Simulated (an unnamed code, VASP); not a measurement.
## Rb: VASP beside the unnamed code

```
CELL_PARAMETERS angstrom
-2.96220 2.96220 2.51787
2.96220 -2.96220 2.51787
2.96220 2.96220 -2.51787
ATOMIC_POSITIONS crystal
Rb 0.00000 0.00000 0.00000
```

Alike in both runs: task single point; functional PBEsol; k mesh 14 × 14 × 14; occupations gaussian, width 0.15 eV; no spin polarisation.

|  | VASP | unnamed code |
| --- | --- | --- |
| version | VASP 6.6.1 | unnamed code |
| potentials or method | VASP PAW PBE potentials, release 64 (Rb_sv) | scalar-relativistic, plane waves, PAW |
| plane-wave cutoff (eV) | 520 | 420 |
| valence electrons in the cell | 9 | 9 |

The unnamed code gave:

- gap on the k mesh at the Fermi level (eV): none
- pressure (GPa): -0.1
- traceless stress, the component that is largest in VASP (GPa): 0.13

Estimate VASP's values.

gap on the k mesh at the Fermi level (eV): none; pressure (GPa): 0.0; traceless stress, the component that is largest in VASP (GPa): 0.13.

VASP's potentials were made for PBE, not for PBEsol. A gap of «none» marks a metal or a gap that the smearing closes.
